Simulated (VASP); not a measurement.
**Mo11P9: single point with PBE**

System: Mo11P9.

```xyz
20
Lattice="5.9692 -0.1085 0.0908 -0.1011 7.1488 0.0199 0.0634 0.0184 7.1388" Properties=species:S:1:pos:R:3 pbc="T T T"
Mo    3.7312    5.9338    1.4386
Mo    4.1346    3.2739    6.8480
Mo    1.5930    4.1655    1.8183
Mo    3.2641    1.6592    2.2419
Mo    0.2557    1.6848    2.6557
Mo    0.9607    7.0117    0.9052
Mo    1.8629    6.6143    3.5977
Mo    3.1064    0.5488    6.2700
Mo    0.3561    1.6518    5.6542
Mo    3.6018    4.2283    3.8311
Mo    4.6024    6.8480    4.1510
P     1.7567    2.2453    0.3584
P     1.7166    2.8818    4.0328
P     0.7355    6.3701    5.7178
P     4.9300    0.8709    0.6721
P    -0.1197    5.6498    2.5890
P     4.9258    3.5771    1.8988
P     0.4828    4.0693    6.6310
P     3.7314    5.4277    5.9632
P     4.1981    2.0313    4.6048
```

```json
{
 "Program": "VASP 6.6.1",
 "Task": "single point",
 "Functional": "PBE",
 "Potentials or basis": "VASP PAW PBE potentials, release 64 (Mo_sv, P)",
 "Cutoff": "520 eV",
 "k mesh": "2 × 2 × 2, shifted",
 "Occupations": "gaussian, width 0.1 eV",
 "Spin": "no spin polarisation",
 "Dipole correction": "no",
 "Further INCAR settings": "LREAL = Auto; ALGO = Normal; EDIFF = 1e-07; NBANDS = 116; ISYM = 0"
}
```

```
Pressure               : 0.2 GPa
Largest force          : 0.040 eV/Å
Band gap on the k mesh : zero (an odd number of electrons rules out a gap without spin polarisation)
```

Forces on the atoms (eV/Å):
```
Mo   0.007  0.004  0.019
Mo  -0.004  0.001  0.003
Mo  -0.004 -0.033 -0.022
Mo   0.013  0.003  0.001
Mo   0.008 -0.006 -0.006
Mo   0.005 -0.024  0.009
Mo   0.011  0.009  0.032
Mo  -0.025  0.004 -0.008
Mo  -0.001  0.016 -0.032
Mo  -0.001  0.016 -0.003
Mo   0.022 -0.017 -0.004
P   -0.004  0.002  0.011
P   -0.029  0.002 -0.002
P   -0.011 -0.008  0.004
P    0.017 -0.029 -0.002
P   -0.032  0.001 -0.022
P   -0.012  0.034  0.001
P   -0.003  0.013  0.012
P    0.014  0.019  0.002
P    0.029 -0.006  0.008
```

Stress tensor (GPa, compression positive):
```
 0.15  0.03 -0.05
 0.03  0.30 -0.09
-0.05 -0.09  0.21
```

Levels at points of the mesh, in eV from the Fermi level:
```csv
k point,band 95,band 96,band 97,band 98,band 99,band 100,band 101,band 102,band 103,band 104
"(0.25, 0.25, 0.25)",-0.71,-0.56,-0.41,-0.30,-0.18,-0.11,0.22,0.37,0.53,0.69
```

It took 3.4 min on 1 thread of Intel(R) Xeon(R) 6975P-C (Granite Rapids) (shared host), peak memory 0.4 GiB.

Caveat: the k points lie up to 0.53 Å⁻¹ apart, too coarse for converged energies and pressures of a metal; the atoms stand as in a frame of molecular dynamics; an odd number of electrons without spin polarisation forces a metal; a magnetic or distorted state may lie lower.
